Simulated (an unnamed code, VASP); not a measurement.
Two plane-wave programs on MgO

```xyz
4
Lattice="3.3982 0.0000 0.0000 -1.6991 2.9429 0.0000 0.0000 0.0000 5.2496" Properties=species:S:1:pos:R:3 pbc="T T T"
Mg    0.0000    1.9795    0.0332
Mg    1.6991    0.9985    2.6580
O     0.0000    1.9353    2.0908
O     1.6991    0.9543    4.7156
```

Change from the starting cell: mode 11 frozen in at -0.026 Å, equal normal strain along x, y and z +0.0250.

Alike in both runs: task single point; functional PBE; k mesh 9 × 9 × 6; occupations gaussian, width 0.05 eV; no spin polarisation.

```csv
,VASP,unnamed code
version,VASP 6.6.1,unnamed code
potentials or method,"VASP PAW PBE potentials, release 64 (Mg, O)","scalar-relativistic, plane waves, PAW"
plane-wave cutoff (eV),520,520
valence electrons in the cell,16,32
```

```tsv
	VASP	unnamed code	unnamed code less VASP
gap on the k mesh at the Fermi level (eV)	3.00	3.02	+0.021
least direct gap on the mesh (eV)	3.00	3.02	+0.021
pressure (GPa)	-7.7	-7.2	+0.46
traceless stress, the component that is largest in VASP (GPa)	-0.61	-0.60	+0.006
rms of the force components (eV/Å)	0.181	0.180	-0.0017
```

Atom by atom the forces differ by 0.002 eV/Å (rms over components). VASP's potentials hold 16 valence electrons a cell and the unnamed code's 32, so a difference there can come from the potentials and not from the codes.

Time and hardware:

- unnamed code: 41 s of wall time on 1 thread of an Arm Neoverse N1, started by `dft run input.yaml --threads 1 --pin off --max-ram 2048MiB --backend cpu --events-out ev --progress --plain --runs-dir out`.

Each run was timed once on a shared host, so it is rough. A run may also have computed things that aren't shown. The unnamed code was a development build. These times show the scale of the cost.
